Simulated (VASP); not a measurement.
**Th: single point with RPBE**

Th:

```
Th
1.0
    14.00000    0.00000    0.00000
     0.00000   14.40000    0.00000
     0.00000    0.00000   14.80000
Th
1
Direct
  0.50000 0.50000 0.50000
```

* Program: VASP 6.6.1
* Task: single point
* Functional: RPBE
* Potentials or basis: VASP PAW PBE potentials, release 64 (Th)
* Cutoff: 400 eV
* k mesh: 1 × 1 × 1
* Occupations: fermi-dirac, width 0.01 eV
* Spin: collinear spin
* Starting moments: [2.0] μB
* Dipole correction: no
* Further INCAR settings: ALGO = Normal; EDIFF = 1e-06; NBANDS = 16; ISYM = 0

| Item | Value |
| --- | --- |
| Pressure | 0.0 GPa |
| Band gap on the k mesh | 0.24 eV |
| Net moment | 2.00 μB per cell |
| Site moments | Th +1.11 μB |
| Valence electrons inside the program's atomic spheres | Th 9.10 |

Levels at points of the mesh, in eV from the valence-band top:
Spin up:
```
           k point  band 3  band 4  band 5  band 6  band 7  band 8  band 9  band 10  band 11  band 12
(0.00, 0.00, 0.00)  -19.41  -19.38   -1.12   -0.22    0.00    0.24    0.25     0.31     0.35     0.43
```
Spin down:
```tsv
k point	band 2	band 3	band 4	band 5	band 6	band 7	band 8	band 9
(0.00, 0.00, 0.00)	-19.01	-19.01	-18.58	-0.54	0.49	0.57	0.73	0.74
```

Wall time 13 min on 1 thread of AMD EPYC 7R13 Processor (Zen 3), with other jobs on the host, peak memory 2 GiB.

Caveat: the PAW data sets were made with another functional, which shifts forces and pressure a little; spin-orbit coupling is left out, which moves the levels of the heavy elements.
